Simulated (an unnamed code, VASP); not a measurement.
## One calculation of WS2, two programs

```
S W
1.0
     3.09655    0.00000    0.00000
    -1.54827    2.73642    0.00000
     0.00000    0.00000   32.29053
S W
2 1
Direct
  0.33371 0.66742 0.45084
  0.33371 0.66742 0.54916
  0.66591 0.33183 0.50000
```

Change from the starting cell: strain along x -0.020, atoms relaxed.

Alike in both runs: functional PBE; dispersion D3(BJ); k mesh 12 × 12 × 1; occupations gaussian, width 0.02 eV; no spin polarisation.

The unnamed code relaxed the structure, and its values are those at the end. VASP's run is a single point on that final structure, the one shown.

```csv
,VASP,unnamed code
version,VASP 6.6.1,unnamed code
potentials or method,"VASP PAW PBE potentials, release 64 (S, W_sv)","scalar-relativistic, plane waves, PAW"
plane-wave cutoff (eV),520,420
valence electrons in the cell,26,26
```

```tsv
	VASP	unnamed code	unnamed code less VASP
gap on the k mesh at the Fermi level (eV)	1.92	1.92	+0.002
least direct gap on the mesh (eV)	2.07	2.07	-0.004
```

The unnamed code's warnings: stress scf threshold loose, structure snapped to symmetry.

Spin-orbit coupling is off throughout.

How long it took:

- unnamed code: 62 s of wall time on 1 thread of an AMD EPYC 7R43 (Zen 3), started by `dft run input.yaml --threads 1 --pin off --max-ram 2560MiB --backend cpu --events-out ev --progress --plain --runs-dir out`.

Each time is that of a single run on a shared host, so it is rough. The unnamed code's time covers its whole relaxation, of 4 steps. The unnamed code was a development build.
